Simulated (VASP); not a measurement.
# BaS: single point with r2SCAN

BaS:

```xyz
2
Lattice="3.7199 0.0000 0.0000 0.0000 3.7199 0.0000 0.0000 0.0000 3.7199" Properties=species:S:1:pos:R:3 pbc="T T T"
Ba    0.0000    0.0000    0.0000
S     1.8599    1.8599    1.8599
```

This cell differs from its parent crystal: strain -3.0%.

```json
{
 "Program": "VASP 6.6.1",
 "Task": "single point",
 "Functional": "r2SCAN",
 "Potentials or basis": "VASP PAW PBE potentials, release 64 (Ba_sv, S)",
 "Cutoff": "520 eV",
 "k mesh": "6 × 6 × 6",
 "Occupations": "gaussian, width 0.01 eV",
 "Spin": "no spin polarisation"
}
```

* Pressure: 6.9 GPa
* Band gap on the k mesh: 1.65 eV (least direct gap 1.69 eV)

Levels at points of the mesh, in eV from the valence-band top:
```tsv
k point	band 6	band 7	band 8	band 9	band 10	band 11
(0.00, 0.00, 0.00)	-0.04	-0.04	-0.04	1.65	1.65	5.53
(0.50, 0.00, 0.00)	-3.13	-0.84	-0.84	2.85	6.97	7.15
(0.50, 0.50, 0.00)	-1.39	-1.39	0.00	2.72	4.09	4.88
(0.50, 0.50, 0.50)	-3.18	-3.18	-3.18	8.65	8.65	8.65
```

It took 30 s on 1 thread of Intel(R) Xeon(R) Platinum 8488C (Sapphire Rapids), with other jobs on the host, peak memory 0.17 GiB.

Caveat: the cell differs from its parent crystal (strain -3.0%); the cell stands under pressure; the structure was generated, so it needn't be the stable form of BaS; the PAW data sets were made with another functional, which shifts forces and pressure a little; spin-orbit coupling is left out, which moves the levels of the heavy elements. A k mesh can miss the band edges.
